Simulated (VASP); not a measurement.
# ZnGeP2 (I-42d) in VASP: notebook

The runs below take ZnGeP2 through single point, relaxation of cell and atoms, with r2SCAN.

All numbers are computed with VASP 6.6.1; they aren't measurements. Logs are shortened: lines on timing, memory, paths and dates and some standing lists are left out, and cuts for length are marked.

**1. The cell of the first run**

The structure is tetragonal, space group I-42d (No. 122). Conventional cell: a = 5.447 Å, b = 5.447 Å, c = 10.731 Å, α = 90.00°, β = 90.00°, γ = 90.00°. Within 3.1 Å of Zn (site symmetry -4) lie 4 P at 2.36 Å. Ge (site symmetry -4) has 4 P at 2.33 Å within 3.1 Å. Within 3.1 Å of P (site symmetry 2) lie 2 Ge at 2.33 Å and 2 Zn at 2.36 Å.

**2. Single point, r2SCAN**

File POSCAR:

```
ZnGeP2
1.0
   -2.7233306711      2.7233306711      5.3656199512
    2.7233306711     -2.7233306711      5.3656199512
    2.7233306711      2.7233306711     -5.3656199512
Zn Ge P
2 2 4
Direct
    0.0000000000      0.0000000000      0.0000000000
    0.7500000000      0.2500000000      0.5000000000
    0.5000000000      0.5000000000      0.0000000000
    0.2500000000      0.7500000000      0.5000000000
    0.3750000000      0.3792106962      0.5042106962
    0.6207893038      0.1250000000      0.9957893038
    0.8750000000      0.8707893038      0.4957893038
    0.1292106962      0.6250000000      0.0042106962
```

File INCAR.step1:

```
SYSTEM = ZnGeP2
ALGO = Normal
EDIFF = 1E-5
ENCUT = 550
GGA = PE
GGA_COMPAT = .False.
ISMEAR = 0
LASPH = .True.
LCHARG = .False.
LREAL = .False.
LWAVE = .True.
NBANDS = 46
NELM = 120
PREC = Accurate
SIGMA = 0.01
```

File INCAR.step2:

```
SYSTEM = ZnGeP2
ALGO = Normal
EDIFF = 1E-6
ENCUT = 550
GGA_COMPAT = .False.
ISIF = 2
ISMEAR = 0
ISTART = 1
LASPH = .True.
LCHARG = .True.
LELF = .True.
LMIXTAU = .True.
LREAL = .False.
LVHAR = .True.
LWAVE = .False.
METAGGA = R2SCAN
NBANDS = 46
NELM = 120
PREC = Accurate
SIGMA = 0.01
```

File KPOINTS:

```
k-points
0
Gamma
  6 6 6
  0 0 0
```

Potentials or basis: VASP PAW PBE potentials, release 64 (Zn, Ge_d, P).

Started as:

```console
> cat potpaw_PBE.64/Zn/POTCAR potpaw_PBE.64/Ge_d/POTCAR potpaw_PBE.64/P/POTCAR > POTCAR
> cp INCAR.step1 INCAR
> mpirun -np 1 vasp_std > vasp.out
> cp INCAR.step2 INCAR
> mpirun -np 1 vasp_std > vasp.out
```

OUTCAR:

```text
SYSTEM = ZnGeP2
   EDIFF = 1E-6
   ENCUT = 550
   ISIF = 2
   ISMEAR = 0
   ISTART = 1
   LASPH = .True.
   LREAL = .False.
   METAGGA = R2SCAN
   NELM = 120
   PREC = Accurate

 ion  position               nearest neighbor table
   1  0.000  0.000  0.000-   5 2.36   6 2.36   8 2.36   7 2.36
   2  0.750  0.250  0.500-   8 2.36   5 2.36   7 2.36   6 2.36
   3  0.500  0.500  0.000-   5 2.33   6 2.33   7 2.33   8 2.33
   4  0.250  0.750  0.500-   5 2.33   6 2.33   7 2.33   8 2.33
   5  0.375  0.379  0.504-   3 2.33   4 2.33   2 2.36   1 2.36
   6  0.621  0.125  0.996-   3 2.33   4 2.33   2 2.36   1 2.36
   7  0.875  0.871  0.496-   3 2.33   4 2.33   1 2.36   2 2.36
   8  0.129  0.625  0.004-   3 2.33   4 2.33   1 2.36   2 2.36

  LATTYP: Found a body centered tetragonal cell.
 ALAT       =     5.4466613422
 C/A-ratio  =     1.9702418102

  Lattice vectors:

 A1 = (  -2.7233306711,   2.7233306711,   5.3656199512)
 A2 = (   2.7233306711,  -2.7233306711,   5.3656199512)
 A3 = (   2.7233306711,   2.7233306711,  -5.3656199512)

Analysis of symmetry for initial positions (statically):
=====================================================================
 Subroutine PRICEL returns:
 Original cell was already a primitive cell.

 Routine SETGRP: Setting up the symmetry group for a
 body centered tetragonal supercell.

 Subroutine GETGRP returns: Found  8 space group operations
 (whereof  4 operations were pure point group operations)
 out of a pool of 16 trial point group operations.

The static configuration has the point symmetry S_4 .
 The point group associated with its full space group is D_2d.

Analysis of symmetry for dynamics (positions and initial velocities):
=====================================================================
 Subroutine PRICEL returns:
 Original cell was already a primitive cell.

 Routine SETGRP: Setting up the symmetry group for a
 body centered tetragonal supercell.

 Subroutine GETGRP returns: Found  8 space group operations
 (whereof  4 operations were pure point group operations)
 out of a pool of 16 trial point group operations.

The dynamic configuration has the point symmetry S_4 .
 The point group associated with its full space group is D_2d.

 Subroutine INISYM returns: Found  8 space group operations
 (whereof  4 operations are pure point group operations),
 and found     1 'primitive' translations

----------------------------------------------------------------------------------------

                                     Primitive cell

  volume of cell :     159.1771

  direct lattice vectors                    reciprocal lattice vectors
    -2.723330671  2.723330671  5.365619951     0.000000000  0.183598711  0.093185877
     2.723330671 -2.723330671  5.365619951     0.183598711  0.000000000  0.093185877
     2.723330671  2.723330671 -5.365619951     0.183598711  0.183598711  0.000000000

  length of vectors
     6.604766260  6.604766260  6.604766260     0.205893405  0.205893405  0.259647787

  position of ions in fractional coordinates (direct lattice)
     0.000000000  0.000000000  0.000000000
     0.750000000  0.250000000  0.500000000
     0.500000000  0.500000000  0.000000000
     0.250000000  0.750000000  0.500000000
     0.375000000  0.379210696  0.504210696
     0.620789304  0.125000000  0.995789304
     0.875000000  0.870789304  0.495789304
     0.129210696  0.625000000  0.004210696

  ion indices of the primitive-cell ions
   primitive index   ion index
                 1           1
                 2           2
                 3           3
                 4           4
                 5           5
                 6           6
                 7           7
                 8           8

----------------------------------------------------------------------------------------

 KPOINTS: k-points

Automatic generation of k-mesh.
 Grid dimensions read from file:
 generate k-points for:    6    6    6

 Generating k-lattice:

  Cartesian coordinates                     Fractional coordinates (reciprocal lattice)
     0.000000000  0.030599785  0.015530979     0.166666667  0.000000000  0.000000000
     0.030599785  0.000000000  0.015530979     0.000000000  0.166666667  0.000000000
     0.030599785  0.030599785  0.000000000     0.000000000  0.000000000  0.166666667

  Length of vectors
     0.034315567  0.034315567  0.043274631

  Shift w.r.t. Gamma in fractional coordinates (k-lattice)
     0.000000000  0.000000000  0.000000000

 Subroutine IBZKPT returns following result:
 ===========================================

 Found     30 irreducible k-points:

 Following reciprocal coordinates:
            Coordinates               Weight
  0.000000  0.000000  0.000000      1.000000
  0.166667 -0.000000  0.000000      8.000000
  0.333333  0.000000  0.000000      8.000000
  0.500000 -0.000000  0.000000      4.000000
  0.166667  0.166667  0.000000      8.000000
  0.333333  0.166667  0.000000     16.000000
[... 16 lines left out ...]
 -0.333333 -0.333333  0.166667      8.000000
 -0.166667 -0.333333  0.166667      8.000000
 [... further k-points ...]
   k-points           NKPTS =     30   k-points in BZ     NKDIM =     30   number of bands    NBANDS=     46
   number of dos      NEDOS =    301   number of ions     NIONS =      8
   total plane-waves  NPLWV = 157464
   dimension x,y,z NGX =    54 NGY =   54 NGZ =   54
   dimension x,y,z NGXF=   108 NGYF=  108 NGZF=  108
   ions per type =               2   2   4
   NGX,Y,Z   is equivalent  to a cutoff of  13.59, 13.59, 13.59 a.u.
   NGXF,Y,Z  is equivalent  to a cutoff of  27.18, 27.18, 27.18 a.u.
 SYSTEM =  ZnGeP2
   PREC   = accura    normal or accurate (medium, high low for compatibility)
   ISTART =      1    job   : 0-new  1-cont  2-samecut
   ICHARG =      0    charge: 1-file 2-atom 10-const
   ISPIN  =      1    spin polarized calculation?
   LNONCOLLINEAR =      F non collinear calculations
   LSORBIT =      F    spin-orbit coupling
   LASPH  =      T    aspherical Exc in radial PAW
   ENCUT  =  550.0 eV  40.42 Ry    6.36 a.u.  12.63 12.63 12.63*2*pi/ulx,y,z
   NELM   =    120;   NELMIN=  2; NELMDL=  0     # of ELM steps
   EDIFF  = 0.1E-05   stopping-criterion for ELM
   LREAL  =      F    real-space projection
   EDIFFG = 0.1E-04   stopping-criterion for IOM
   NSW    =      0    number of steps for IOM
   IBRION =     -1    ionic relax: 0-MD 1-quasi-New 2-CG
   NFREE  =      0    steps in history (QN), initial steepest desc. (CG)
   ISIF   =      2    stress and relaxation
   ISYM   =      2    0-nonsym 1-usesym 2-fastsym
   POTIM  = 0.5000    time-step for ionic-motion
   TEBEG  =    0.0;   TEEND  =   0.0 temperature during run
   PSTRESS=    0.0 pullay stress
   NELECT =      72.0000    total number of electrons
   NUPDOWN=      -1.0000    fix difference up-down
   EMIN   =  10.00;   EMAX   =-10.00  energy-range for DOS
   EFERMI =   0.00;   METHOD = LEGACY
   ISMEAR =     0;   SIGMA  =   0.01  broadening in eV -4-tet -1-fermi 0-gaus
   EFERMI_NEDOS =   21; number of points for ismear=-14 and -15
   IALGO  =     38    algorithm
   IMIX   =      4    mixing-type and parameters
     AMIX     =   0.40;   BMIX     =  1.00
     AMIX_MAG =   1.60;   BMIX_MAG =  1.00
  volume/ion in A,a.u.               =      19.90       134.27
  Fermi-wavevector in a.u.,A,eV,Ry     =   1.256682  2.374785 21.487001  1.579250
  Thomas-Fermi vector in A             =   2.390378
   LORBIT       =      0    0 simple, 1 ext, 2 COOP (PROOUT), +10 PAW based schemes
   METAGGA = R2SCAN    functional components
   LHFCALC =     F    Hartree Fock is set to
   AEXX    =    0.0000 exact exchange contribution
   IVDW    =     0    specifies the selected vdW correction
   LEPSILON=     F    determine dielectric tensor
   LRPA    =     F    only Hartree local field effects (RPA)
 non-spin polarized calculation
 Gauss-broadening in eV      SIGMA  =   0.01
  energy-cutoff  :      550.00
  volume of cell :      159.18
 maximum number of plane-waves:      4701
 NGX is ok and might be reduce to    54
   NGX = 25   NGY = 25   NGZ = 25

 number of electron      72.0000015 magnetization

 Free energy of the ion-electron system (eV)
  ---------------------------------------------------
  ext. energy  EPLUGINS =         0.00000000
  ---------------------------------------------------
  free energy    TOTEN  =       -83.76565387 eV

  energy without entropy =      -83.76565387  energy(sigma->0) =      -83.76565387

 E-fermi :   4.2812     XC(G=0): -10.5510

 val. band max:        4.2052007412   @ k =   0.0000   0.0000   0.0000
 cond. band min:       5.7075808128   @ k =   0.5000   0.5000   0.5000
 fundamental gap:      1.5023800715
 Fermi energy:         4.2812243140

 k-point     1 :       0.0000    0.0000    0.0000
  band No.  band energies     occupation
      1     -21.3651      2.00000
      2     -21.3637      2.00000
      3     -21.3637      2.00000
      4     -21.3583      2.00000
      5     -21.3516      2.00000
      6     -21.3516      2.00000
[... 38 lines left out ...]
     45       9.5891      0.00000
     46       9.6450      0.00000

 k-point     2 :       0.1667   -0.0000    0.0000
  band No.  band energies     occupation
      1     -21.3651      2.00000
      2     -21.3637      2.00000
      3     -21.3632      2.00000
      4     -21.3583      2.00000
      5     -21.3524      2.00000
      6     -21.3513      2.00000
[... 38 lines left out ...]
     45       9.4397      0.00000
     46      10.1591      0.00000

 k-point     3 :       0.3333    0.0000    0.0000
  band No.  band energies     occupation
      1     -21.3651      2.00000
      2     -21.3641      2.00000
      3     -21.3623      2.00000
      4     -21.3580      2.00000
      5     -21.3543      2.00000
      6     -21.3508      2.00000
[... 1018 lines left out ...]
     45       9.5093      0.00000
     46      10.3110      0.00000

 k-point    24 :      -0.1667   -0.3333    0.1667
  band No.  band energies     occupation
      1     -21.3647      2.00000
      2     -21.3645      2.00000
      3     -21.3637      2.00000
      4     -21.3591      2.00000
      5     -21.3515      2.00000
      6     -21.3506      2.00000
[... 38 lines left out ...]
     45       9.1261      0.00000
     46       9.6475      0.00000

 [... further k-points ...]

------------------------ aborting loop because EDIFF is reached ----------------------------------------

  FORCE on cell =-STRESS in cart. coord.  units (eV):
  Direction    XX          YY          ZZ          XY          YZ          ZX
  --------------------------------------------------------------------------------------
  -------------------------------------------------------------------------------------
  Total       -0.0999957     -0.0999957     -0.0997813      0.0000000      0.0000000      0.0000000
  in kB       -1.0064942     -1.0064942     -1.0043360      0.0000000      0.0000000      0.0000000
  external PRESSURE =      -1.0057748 kB  Pullay stress =       0.0000000 kB

 VOLUME and BASIS-vectors are now :
 -----------------------------------------------------------------------------
  energy-cutoff  :      550.00
  volume of cell :      159.18
      direct lattice vectors                 reciprocal lattice vectors
    -2.723330671  2.723330671  5.365619951     0.000000000  0.183598711  0.093185877
     2.723330671 -2.723330671  5.365619951     0.183598711  0.000000000  0.093185877
     2.723330671  2.723330671 -5.365619951     0.183598711  0.183598711  0.000000000

 POSITION                                       TOTAL-FORCE (eV/Angst)
 -----------------------------------------------------------------------------------
      0.00000      0.00000      0.00000         0.000000     -0.000000     -0.000000
     -0.00000      2.72333      2.68281         0.000000     -0.000000      0.000000
      0.00000      0.00000      5.36562         0.000000     -0.000000     -0.000000
      2.72333     -0.00000      2.68281         0.000000     -0.000000      0.000000
      1.38460      1.36167      1.34140         0.011897     -0.000000     -0.000000
      1.36167      4.06206     -1.34140         0.000000     -0.011897     -0.000000
      1.33873      1.36167      6.70702        -0.011897     -0.000000     -0.000000
      1.36167     -1.33873      4.02421         0.000000      0.011897     -0.000000
 -----------------------------------------------------------------------------------
    total drift:                               -0.000001     -0.000001     -0.000000

  FREE ENERGIE OF THE ION-ELECTRON SYSTEM (eV)
  ---------------------------------------------------
  free  energy   TOTEN  =       -83.7656538685 eV

  energy  without entropy=      -83.7656538685  energy(sigma->0) =      -83.76565387
```

Wall time 33 min (1 thread of Intel Xeon Platinum 8488C (Sapphire Rapids), shared host); peak memory 0.55 GiB.

Results:

```
Free energy            : -83.7657 eV
Pressure               : -0.1 GPa
Largest force          : 0.012 eV/Å
Band gap on the k mesh : 1.50 eV (least direct gap 1.63 eV)
```

Forces in eV/Å, atoms in the order of the input:
```
Zn   0.000  0.000  0.000
Zn   0.000  0.000  0.000
Ge   0.000  0.000  0.000
Ge   0.000  0.000  0.000
P    0.012  0.000  0.000
P    0.000 -0.012  0.000
P   -0.012  0.000  0.000
P    0.000  0.012  0.000
```

Levels at points of the mesh, in eV from the valence-band top:
```csv
k point,band 32,band 33,band 34,band 35,band 36,band 37,band 38,band 39,band 40,band 41
"(0.00, 0.00, 0.00)",-2.68,-2.68,-0.08,-0.08,0.00,1.63,1.84,1.91,3.42,3.42
"(0.50, 0.00, 0.00)",-2.82,-2.54,-1.93,-1.70,-0.99,2.69,2.81,3.09,4.35,4.44
"(0.50, 0.50, 0.00)",-1.95,-1.25,-1.25,-0.78,-0.78,1.56,1.56,3.38,3.38,4.35
"(0.50, 0.50, 0.50)",-2.58,-2.01,-2.01,-1.41,-1.41,1.50,1.50,1.73,1.73,2.71
```

Caveat: the PAW data sets were made with another functional, which shifts forces and pressure a little. A k mesh can miss the band edges.

**3. Relaxation of cell and atoms, r2SCAN**

This run uses another cell than the first one, of 20.50 Å³/atom.

File POSCAR:

```
ZnGeP2
1.0
   -2.7500549865      2.7500549865      5.4211467255
    2.7500549865     -2.7500549865      5.4211467255
    2.7500549865      2.7500549865     -5.4211467255
Zn Ge P
2 2 4
Direct
    0.0000000000      0.0000000000      0.0000000000
    0.7500000000      0.2500000000      0.5000000000
    0.5000000000      0.5000000000      0.0000000000
    0.2500000000      0.7500000000      0.5000000000
    0.3750000000      0.3783565515      0.5033565515
    0.6216434485      0.1250000000      0.9966434485
    0.8750000000      0.8716434485      0.4966434485
    0.1283565515      0.6250000000      0.0033565515
```

File INCAR.step1:

```
SYSTEM = ZnGeP2
PREC = Accurate ; ENCUT = 550
ISMEAR = -1 ; SIGMA = 0.02
LREAL = .FALSE. ; LASPH = .TRUE.
NELM = 120 ; GGA = PE
ALGO = Normal ; EDIFF = 1E-5
LWAVE = .TRUE. ; LCHARG = .FALSE.
GGA_COMPAT = .FALSE. ; IBRION = 2
ISIF = 3 ; EDIFFG = -0.005
NELMIN = 4 ; NSW = 100
KPAR = 4
```

File INCAR.step2:

```
SYSTEM = ZnGeP2
PREC = Accurate ; ENCUT = 550
EDIFF = 1E-7 ; ISMEAR = -1
SIGMA = 0.02 ; LREAL = .FALSE.
LASPH = .TRUE. ; NELM = 120
ALGO = Normal ; ISIF = 3
LWAVE = .FALSE. ; LCHARG = .FALSE.
METAGGA = R2SCAN ; LMIXTAU = .TRUE.
IBRION = 2 ; NSW = 80
EDIFFG = -0.005 ; ISTART = 1
GGA_COMPAT = .FALSE. ; NELMIN = 4
KPAR = 4
```

File KPOINTS:

```
regular mesh
0
G
  6 6 6
  0 0 0
```

Potentials or basis: VASP PAW PBE potentials, release 64 (Zn, Ge_d, P).

Started as:

```console
> cat potpaw_PBE.64/Zn/POTCAR potpaw_PBE.64/Ge_d/POTCAR potpaw_PBE.64/P/POTCAR > POTCAR
> cp INCAR.step1 INCAR
> mpirun -np 4 vasp_std > vasp.out
> cp INCAR.step2 INCAR
> mpirun -np 4 vasp_std > vasp.out
```

It took 19 min on 4 MPI ranks of Intel Xeon 6975P-C (Granite Rapids), shared host; peak memory 0.62 GiB.

Results (log left out):

```
Free energy                           : -83.7667 eV
Relaxed volume                        : 19.88 Å³/atom
Relaxed cell                          : a = 6.603 Å, b = 6.603 Å, c = 6.603 Å, α = 131.30°, β = 131.30°, γ = 71.33°
Space group after relaxing (to 0.1 Å) : I-42d (No. 122)
Energy gained by relaxing             : 5.3 meV/atom
Ionic steps                           : 6
Pressure after relaxing               : 0.0 GPa
Band gap on the k mesh                : 1.51 eV (least direct gap 1.64 eV)
```

Step by step:
```
step  energy change (eV)  largest force (eV/Å)  pressure (GPa)  volume (Å³)
   1              0.0000                0.1131           -2.49       164.00
   2             -0.0323                0.0288            1.39       156.55
   3             -0.0422                0.0198            0.05       158.89
   4             -0.0422                0.0218            0.00       158.99
   5             -0.0422                0.0108           -0.01       159.01
   6             -0.0422                0.0001           -0.01       159.03
```

Final structure:
```
Zn Ge P
1.0
    -2.72232    2.72232    5.36474
     2.72232   -2.72232    5.36474
     2.72232    2.72232   -5.36474
Zn Ge P
2 2 4
Direct
  0.00000 0.00000 0.00000
  0.75000 0.25000 0.50000
  0.50000 0.50000 0.00000
  0.25000 0.75000 0.50000
  0.37500 0.37937 0.50437
  0.62063 0.12500 0.99563
  0.87500 0.87063 0.49563
  0.12937 0.62500 0.00437
```

Levels at points of the mesh, in eV from the valence-band top:
| k point | band 34 | band 35 | band 36 | band 37 | band 38 | band 39 |
| --- | --- | --- | --- | --- | --- | --- |
| (0.00, 0.00, 0.00) | -0.08 | -0.08 | 0.00 | 1.64 | 1.85 | 1.91 |
| (0.50, 0.00, 0.00) | -1.93 | -1.70 | -0.99 | 2.70 | 2.81 | 3.10 |
| (0.50, 0.50, 0.00) | -1.25 | -0.78 | -0.78 | 1.56 | 1.56 | 3.38 |
| (0.50, 0.50, 0.50) | -2.01 | -1.41 | -1.41 | 1.51 | 1.51 | 1.73 |

Caveat: the PAW data sets were made with another functional, which shifts forces and pressure a little. r2SCAN opens gaps a little over a GGA but as a rule still falls short of measured ones.
